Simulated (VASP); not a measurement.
# KCl (Fm-3m) in VASP: a series of runs

KCl is run at these levels: PBEsol; tasks: elastic constants.

Everything below comes from runs of VASP 6.6.1. Logs are shortened: lines on timing, memory, paths and dates and some standing lists are left out, and cuts for length are marked.

## (1) The cell of the first run

Symmetry: Fm-3m, No. 225, cubic system. Conventional cell: a = 6.065 Å, b = 6.065 Å, c = 6.065 Å, α = 90.00°, β = 90.00°, γ = 90.00°. K (site symmetry m-3m) has 6 Cl at 3.03 Å within 4.0 Å. Cl (site symmetry m-3m) has 6 K at 3.03 Å within 4.0 Å.

## (2) Elastic constants, PBEsol

The input, INCAR:

```
ALGO = Normal
EDIFF = 1E-8
ENCUT = 600
GGA = PS
IBRION = 6
ISIF = 3
ISMEAR = 0
LASPH = True
LCHARG = True
LREAL = False
LWAVE = False
NELM = 80
NFREE = 2
NSW = 1
POTIM = 0.015
PREC = Accurate
SIGMA = 0.01
```

The input, KPOINTS:

```
k-points
0
Gamma
  6 6 6
```

The input, POSCAR:

```
KCl
1.0
    0.0000000000      3.0325830419      3.0325830419
    3.0325830419      0.0000000000      3.0325830419
    3.0325830419      3.0325830419      0.0000000000
K Cl
1 1
Direct
    0.0000000000      0.0000000000      0.0000000000
    0.5000000000      0.5000000000      0.5000000000
```

Potentials or basis: VASP PAW PBE potentials, release 64 (K_sv, Cl).

Command:

```
> cat potpaw_PBE.64/K_sv/POTCAR potpaw_PBE.64/Cl/POTCAR > POTCAR
> mpirun -np 1 vasp_std > vasp.out
```

OUTCAR:

```text
EDIFF = 1E-8
   ENCUT = 600
   GGA = PS
   IBRION = 6
   ISIF = 3
   ISMEAR = 0
   LASPH = True
   LREAL = False
   NELM = 80
   NFREE = 2
   NSW = 1
   POTIM = 0.015
   PREC = Accurate

 ion  position               nearest neighbor table
   1  0.000  0.000  0.000-   2 3.03   2 3.03   2 3.03   2 3.03   2 3.03   2 3.03
   2  0.500  0.500  0.500-   1 3.03   1 3.03   1 3.03   1 3.03   1 3.03   1 3.03

  LATTYP: Found a face centered cubic cell.
 ALAT       =     6.0651660838

  Lattice vectors:

 A1 = (   0.0000000000,   3.0325830419,   3.0325830419)
 A2 = (   3.0325830419,   0.0000000000,   3.0325830419)
 A3 = (   3.0325830419,   3.0325830419,   0.0000000000)

Analysis of symmetry for initial positions (statically):
=====================================================================
 Subroutine PRICEL returns:
 Original cell was already a primitive cell.

 Routine SETGRP: Setting up the symmetry group for a
 face centered cubic supercell.

 Subroutine GETGRP returns: Found 48 space group operations
 (whereof 48 operations were pure point group operations)
 out of a pool of 48 trial point group operations.

The static configuration has the point symmetry O_h .

Analysis of symmetry for dynamics (positions and initial velocities):
=====================================================================
 Subroutine PRICEL returns:
 Original cell was already a primitive cell.

 Routine SETGRP: Setting up the symmetry group for a
 face centered cubic supercell.

 Subroutine GETGRP returns: Found 48 space group operations
 (whereof 48 operations were pure point group operations)
 out of a pool of 48 trial point group operations.

The dynamic configuration has the point symmetry O_h .

 Subroutine INISYM returns: Found 48 space group operations
 (whereof 48 operations are pure point group operations),
 and found     1 'primitive' translations

----------------------------------------------------------------------------------------

                                     Primitive cell

  volume of cell :      55.7787

  direct lattice vectors                    reciprocal lattice vectors
     0.000000000  3.032583042  3.032583042    -0.164875947  0.164875947  0.164875947
     3.032583042  0.000000000  3.032583042     0.164875947 -0.164875947  0.164875947
     3.032583042  3.032583042  0.000000000     0.164875947  0.164875947 -0.164875947

  length of vectors
     4.288720067  4.288720067  4.288720067     0.285573517  0.285573517  0.285573517

  position of ions in fractional coordinates (direct lattice)
     0.000000000  0.000000000  0.000000000
     0.500000000  0.500000000  0.500000000

  ion indices of the primitive-cell ions
   primitive index   ion index
                 1           1
                 2           2

----------------------------------------------------------------------------------------

 KPOINTS: k-points

Automatic generation of k-mesh.
 Grid dimensions read from file:
 generate k-points for:    6    6    6

 Generating k-lattice:

[... 105 lines left out ...]

  FORCE on cell =-STRESS in cart. coord.  units (eV):
  Direction    XX          YY          ZZ          XY          YZ          ZX
  --------------------------------------------------------------------------------------
  -------------------------------------------------------------------------------------
  Total        0.7360958      0.7360958      0.7360958     -0.0000000      0.0000000      0.0000000
  in kB       21.1434979     21.1434979     21.1434979     -0.0000000      0.0000000      0.0000000
  external PRESSURE =      21.1434979 kB  Pullay stress =       0.0000000 kB
[... 89 lines left out ...]
  FREE ENERGIE OF THE ION-ELECTRON SYSTEM (eV)
  ---------------------------------------------------
  free  energy   TOTEN  =        -6.9770719895 eV

  energy  without entropy=       -6.9770719895  energy(sigma->0) =       -6.97707199

[... ionic steps 4 to 14 ...]

--------------------------------------- Ionic step       15  -------------------------------------------

 number of electron      15.9999999 magnetization

------------------------ aborting loop because EDIFF is reached ----------------------------------------
[... 67 lines left out ...]
--------------------------------------- Ionic step       17  -------------------------------------------

 number of electron      15.9999999 magnetization

 Free energy of the ion-electron system (eV)
  ---------------------------------------------------
  ext. energy  EPLUGINS =         0.00000000
  ---------------------------------------------------
  free energy    TOTEN  =        -6.99074889 eV

  energy without entropy =       -6.99074889  energy(sigma->0) =       -6.99074889

 E-fermi :  -1.3337     XC(G=0):  -8.2086

 val. band max:       -1.4306433612   @ k =   0.0000   0.0000   0.0000
 cond. band min:       3.9668039838   @ k =   0.0000   0.0000   0.0000
 fundamental gap:      5.3974473450
 Fermi energy:        -1.3336899240

 k-point     1 :       0.0000    0.0000    0.0000
  band No.  band energies     occupation
      1     -28.2250      2.00000
      2     -13.6630      2.00000
      3     -11.7542      2.00000
      4     -11.7542      2.00000
      5     -11.7542      2.00000
      6      -1.4307      2.00000
      7      -1.4307      2.00000
      8      -1.4306      2.00000
      9       3.9668      0.00000
     10       6.8802      0.00000
     11       6.8803      0.00000
     12       6.8803      0.00000
[... 331 lines left out ...]
 k-point    24 :       0.0000   -0.3333    0.3333
  band No.  band energies     occupation
      1     -28.2009      2.00000
      2     -13.7254      2.00000
      3     -11.9163      2.00000
      4     -11.7975      2.00000
      5     -11.6182      2.00000
      6      -2.2863      2.00000
      7      -2.0019      2.00000
      8      -1.8338      2.00000
      9       6.2432      0.00000
     10       7.3954      0.00000
     11       8.6348      0.00000
     12       9.1015      0.00000

 [... further k-points ...]

------------------------ aborting loop because EDIFF is reached ----------------------------------------

  FORCE on cell =-STRESS in cart. coord.  units (eV):
  Direction    XX          YY          ZZ          XY          YZ          ZX
  --------------------------------------------------------------------------------------
  -------------------------------------------------------------------------------------
  Total        0.7391637      0.7359009      0.7359009     -0.0000000      0.0000000      0.0000000
  in kB       21.2316189     21.1378999     21.1378999     -0.0000000      0.0000000      0.0000000
  external PRESSURE =      21.1691395 kB  Pullay stress =       0.0000000 kB
[... 17 lines left out ...]
  FREE ENERGIE OF THE ION-ELECTRON SYSTEM (eV)
  ---------------------------------------------------
  free  energy   TOTEN  =        -6.9907488931 eV

  energy  without entropy=       -6.9907488931  energy(sigma->0) =       -6.99074889

 INTERNAL STRAIN TENSORS FROM STRAINED CELLS
 ============================================

 INTERNAL STRAIN TENSOR FOR ION    1 for displacements in x,y,z  (eV/Angst):
          X           Y           Z          XY          YZ          ZX
  --------------------------------------------------------------------------------
  x     0.00000     0.00000    -0.00000     0.00000     0.00000     0.00000
  y    -0.00000     0.00000    -0.00000     0.00000     0.00000    -0.00000
  z     0.00000    -0.00000     0.00000     0.00000     0.00000    -0.00000

 INTERNAL STRAIN TENSORS FROM DISPLACED ATOMS
 ============================================

 INTERNAL STRAIN TENSOR FOR ION    1 for displacements in x,y,z  (eV/Angst):
          X           Y           Z          XY          YZ          ZX
  --------------------------------------------------------------------------------
  x     0.00000     0.00000     0.00000     0.00000     0.00000     0.00000
  y     0.00000     0.00000     0.00000     0.00000     0.00000     0.00000
  z     0.00000     0.00000     0.00000     0.00000     0.00000     0.00000

 INTERNAL STRAIN TENSOR FOR ION    2 for displacements in x,y,z  (eV/Angst):
          X           Y           Z          XY          YZ          ZX
  --------------------------------------------------------------------------------
  x     0.00000     0.00000     0.00000     0.00000     0.00000     0.00000
  y     0.00000     0.00000     0.00000     0.00000     0.00000     0.00000
  z     0.00000     0.00000     0.00000     0.00000     0.00000     0.00000

 Eigenvectors and eigenvalues of the dynamical matrix
 ----------------------------------------------------

   1 f  =    5.121977 THz    32.182330 2PiTHz  170.850759 cm-1    21.182785 meV
             X         Y         Z           dx          dy          dz
      0.000000  0.000000  0.000000    -0.689797    0.000000    0.000000
      3.032583  3.032583  3.032583     0.724003    0.000000    0.000000
[... 21 lines left out ...]
   6 f/i=    0.001363 THz     0.008566 2PiTHz    0.045476 cm-1     0.005638 meV
             X         Y         Z           dx          dy          dz
      0.000000  0.000000  0.000000     0.000000   -0.422525   -0.587923
      3.032583  3.032583  3.032583     0.000000   -0.402562   -0.560146

--------------------------------------------------------------------------------------------------------

 ELASTIC MODULI CONTR FROM IONIC RELAXATION (kBar)
 Direction    XX          YY          ZZ          XY          YZ          ZX
 --------------------------------------------------------------------------------
 XX           0.0000      0.0000      0.0000      0.0000      0.0000      0.0000
 YY           0.0000      0.0000      0.0000      0.0000      0.0000      0.0000
 ZZ           0.0000      0.0000      0.0000      0.0000      0.0000      0.0000
 XY           0.0000      0.0000      0.0000      0.0000      0.0000      0.0000
 YZ           0.0000      0.0000      0.0000      0.0000      0.0000      0.0000
 ZX           0.0000      0.0000      0.0000      0.0000      0.0000      0.0000
 --------------------------------------------------------------------------------

 TOTAL ELASTIC MODULI (kBar)
 Direction    XX          YY          ZZ          XY          YZ          ZX
 --------------------------------------------------------------------------------
 XX         666.1591     64.7934     64.7934      0.0000     -0.0000     -0.0000
 YY          64.7934    666.1591     64.7934     -0.0000      0.0000      0.0000
 ZZ          64.7934     64.7934    666.1591     -0.0000     -0.0000      0.0000
 XY           0.0000     -0.0000     -0.0000     54.0647      0.0000      0.0000
 YZ          -0.0000      0.0000     -0.0000      0.0000     54.0647      0.0000
 ZX          -0.0000      0.0000      0.0000      0.0000      0.0000     54.0647
 --------------------------------------------------------------------------------
```

It took 15 min on 1 thread of Oxide Virtual Turin-like, shared host; peak memory 0.25 GiB.

Results:

| Property | Result |
| --- | --- |
| Elastic constants C11, C12, C44 | 69, 9, 5 GPa |
| Voigt bulk modulus | 29 GPa |
| Highest phonon frequency at Γ, LO-TO splitting left out | 171 cm⁻¹ |

Phonon frequencies in cm⁻¹ (negative: imaginary):
| q point | frequencies |
| --- | --- |
| (0.000, 0.000, 0.000) | 0 0 0 171 171 171 |

Elastic tensor in Voigt notation (GPa, in the Cartesian axes of the cell as first typed):
```
69  9  9  0  0  0
 9 69  9  0  0  0
 9  9 69  0  0  0
 0  0  0  5  0  0
 0  0  0  0  5  0
 0  0  0  0  0  5
```

Clamped-ion elastic tensor (GPa):
```
69  9  9  0  0  0
 9 69  9  0  0  0
 9  9 69  0  0  0
 0  0  0  5  0  0
 0  0  0  0  5  0
 0  0  0  0  0  5
```

Note on the elastic constants: the cell is under a pressure of 2.1 GPa, the mean of the first three numbers on the first "in kB" line of OUTCAR. By the convention of its IBRION = 6 tables, VASP leaves the pressure out of the nine constants of the upper-left block (C11, C12, …, C33). The slopes of stress against strain, which give the moduli and decide stability, include it. So 2.1 GPa was added to those nine, and the others, such as C44, are unchanged. That makes C11 69 GPa in place of 67, and the Voigt bulk modulus 29 GPa in place of 27. The table in the OUTCAR excerpt is as VASP printed it.

Caveat: the cell is under stress, which shifts elastic constants; the PAW data sets were made with another functional, which shifts forces and pressure a little.

## (3) Elastic constants, PBEsol

This run uses another cell than the first one, of 30.41 Å³/atom.

Edit INCAR of step 2 so:

```diff
@@ -8,5 +8,6 @@
 LASPH = True
-LCHARG = True
+LCHARG = False
 LREAL = False
 LWAVE = False
+NBANDS = 15
 NELM = 80
```

KPOINTS is that of step 2.

The input, POSCAR:

```
KCl
1.0
    0.0000000000      3.1212777249      3.1212777249
    3.1212777249      0.0000000000      3.1212777249
    3.1212777249      3.1212777249      0.0000000000
K Cl
1 1
Direct
    0.0000000000      0.0000000000      0.0000000000
    0.5000000000      0.5000000000      0.5000000000
```

Potentials or basis: VASP PAW PBE potentials, release 64 (K_sv, Cl).

Command:

```
> cat potpaw_PBE.64/K_sv/POTCAR potpaw_PBE.64/Cl/POTCAR > POTCAR
> mpirun -np 1 vasp_std > vasp.out
```

Run time: 19 min. Hardware: 1 thread of Oxide Virtual Turin-like, shared host; peak memory 0.26 GiB.

It converged, with:

- Elastic constants C11, C12, C44: 45, 6, 6 GPa
- Voigt bulk modulus: 19 GPa
- Highest phonon frequency at Γ, LO-TO splitting left out: 140 cm⁻¹

Phonon frequencies in cm⁻¹ (negative: imaginary):
| q point | frequencies |
| --- | --- |
| (0.000, 0.000, 0.000) | 0 0 0 140 140 140 |

Elastic tensor in Voigt notation (GPa, in the Cartesian axes of the cell as first typed):
```
45  6  6  0  0  0
 6 45  6  0  0  0
 6  6 45  0  0  0
 0  0  0  6  0  0
 0  0  0  0  6  0
 0  0  0  0  0  6
```

Clamped-ion elastic tensor (GPa):
```
45  6  6  0  0  0
 6 45  6  0  0  0
 6  6 45  0  0  0
 0  0  0  6  0  0
 0  0  0  0  6  0
 0  0  0  0  0  6
```

Note on the elastic constants: here the cell is under a pressure of 0.09 GPa, so 0.09 GPa was added to the nine constants of the upper-left block (C11, C12, …, C33). That makes C11 45 GPa in place of 44.

Caveat: the PAW data sets were made with another functional, which shifts forces and pressure a little.

## (4) Elastic constants, PBEsol

This run uses another cell than the first one, of 30.41 Å³/atom.

The input, INCAR:

```
SYSTEM = KCl
PREC = Accurate
ENCUT = 600
EDIFF = 1E-8
ISMEAR = 0
SIGMA = 0.01
LREAL = .False.
LASPH = .True.
NELM = 100
ALGO = Normal
ISIF = 3
LWAVE = .False.
LCHARG = .True.
GGA = PS
NBANDS = 15
IBRION = 6
NFREE = 2
POTIM = 0.015
NSW = 1
```

The input, KPOINTS:

```
regular mesh
0
Gamma
  6 6 6
  0 0 0
```

POSCAR is that of step 3.

Command:

```
> cat potpaw_PBE.64/K_sv/POTCAR potpaw_PBE.64/Cl/POTCAR > POTCAR
> mpirun -np 1 vasp_std > vasp.out
```

It took 18 min on 1 thread of Oxide Virtual Turin-like, shared host; peak memory 0.26 GiB.

It converged, with:

- Elastic constants C11, C12, C44: 45, 6, 6 GPa
- Voigt bulk modulus: 19 GPa
- Highest phonon frequency at Γ, LO-TO splitting left out: 140 cm⁻¹

Phonon frequencies in cm⁻¹ (negative: imaginary):
```csv
q point,frequencies
"(0.000, 0.000, 0.000)",0 0 0 140 140 140
```

Elastic tensor in Voigt notation (GPa, in the Cartesian axes of the cell as first typed):
```
45  6  6  0  0  0
 6 45  6  0  0  0
 6  6 45  0  0  0
 0  0  0  6  0  0
 0  0  0  0  6  0
 0  0  0  0  0  6
```

Clamped-ion elastic tensor (GPa):
```
45  6  6  0  0  0
 6 45  6  0  0  0
 6  6 45  0  0  0
 0  0  0  6  0  0
 0  0  0  0  6  0
 0  0  0  0  0  6
```

Note on the elastic constants: here the cell is under a pressure of 0.09 GPa, so 0.09 GPa was added to the nine constants of the upper-left block (C11, C12, …, C33). That makes C11 45 GPa in place of 44.

Caveat: the PAW data sets were made with another functional, which shifts forces and pressure a little.
